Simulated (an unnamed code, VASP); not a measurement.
# Two plane-wave programs on Ti

```
Ti
1.0
     4.57910    0.00000    0.00000
    -2.28955    3.96562    0.00000
     0.00000    0.00000    2.83176
Ti
3
Direct
  0.96709 0.00000 0.00000
  0.34979 0.66667 0.50000
  0.68312 0.33333 0.50000
```

Change from the starting cell: mode 4 frozen in at -0.000 Å and mode 5 at -0.151 Å (largest displacements).

Alike in both runs: task single point; functional PBE; k mesh 12 × 12 × 14; occupations gaussian, width 0.15 eV; no spin polarisation.

|  | VASP | unnamed code |
| --- | --- | --- |
| version | VASP 6.6.1 | unnamed code |
| potentials or method | VASP PAW PBE potentials, release 64 (Ti_sv) | scalar-relativistic, plane waves, PAW |
| plane-wave cutoff (eV) | 500 | 520 |
| valence electrons in the cell | 36 | 36 |

```tsv
	VASP	unnamed code	unnamed code less VASP
gap on the k mesh at the Fermi level (eV)	none	none	-
pressure (GPa)	1.1	1.3	+0.20
traceless stress, the component that is largest in VASP (GPa)	1.17	1.17	+0.002
rms of the force components (eV/Å)	0.367	0.370	+0.0032
```

Atom by atom the forces differ by 0.003 eV/Å (rms over components). A gap of «none» marks a metal or a gap that the smearing closes. With one functional, cell and mesh, what is left measures potentials, basis and numerics.

Time and hardware:

- unnamed code: 61 s of wall time on 2 threads of an Arm Neoverse N1, started by `dft run input.yaml --threads 2 --pin off --max-ram 4096MiB --backend cpu --events-out ev --progress --plain --runs-dir out`.

Each run was timed once on a shared host, so it is rough. A time includes anything else that the run computed. The unnamed code was a development build. These times show the scale of the cost.
